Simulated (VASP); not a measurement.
Input of a VASP 6.6.1 run:

File INCAR:

```
SYSTEM = Si
PREC     = Accurate       ! precision mode
ENCUT    = 500            ! plane-wave cutoff, eV
EDIFF    = 1E-6           ! SCF threshold, eV
ISMEAR   = -4             ! smearing method
SIGMA    = 0.1            ! smearing width, eV
LREAL    = .False.        ! projectors in reciprocal space
LASPH    = .True.         ! aspherical terms in the spheres
NELM     = 120            ! most SCF steps
ALGO     = Normal         ! electronic algorithm
ISIF     = 2              ! what is computed and relaxed
LWAVE    = .False.        ! write WAVECAR
LCHARG   = .False.        ! write CHGCAR
GGA      = PE             ! functional
NBANDS   = 13             ! bands
GGA_COMPAT= .False.
```

Contents of KPOINTS:

```
regular mesh
0
Gamma
  12 12 12
  0 0 0
```

The input POSCAR:

```
Si
1.0
    3.9052280209      0.0000000000      0.0000000000
   -1.9526140104      3.3820266737      0.0000000000
    0.0000000000      0.0000000000      4.1169275560
Si
3
Direct
    0.0000000000      0.5000000000      0.6666666667
    0.5000000000      0.5000000000      0.3333333333
    0.5000000000      0.0000000000      0.0000000000
```

Potentials or basis: VASP PAW PBE potentials, release 64 (Si).

Command:

```console
$ cat potpaw_PBE.64/Si/POTCAR > POTCAR
$ mpirun -np 1 vasp_std > vasp.out
```

(1) What does it give for the band gap on the k mesh?

(2) Estimate the pressure.

## Answers

(1) zero (bands 6 and 7 overlap by 0.19 eV).

(2) -0.1 GPa.

Caveat: semilocal functionals underestimate gaps, and a narrow one can read as zero; tetrahedron occupations give inexact forces and stress in metals.

Run time: the PBE single point behind this (3 atoms in its input) took 64 s of wall time on one MPI rank of Intel Xeon 8481C. The host was shared with other jobs.
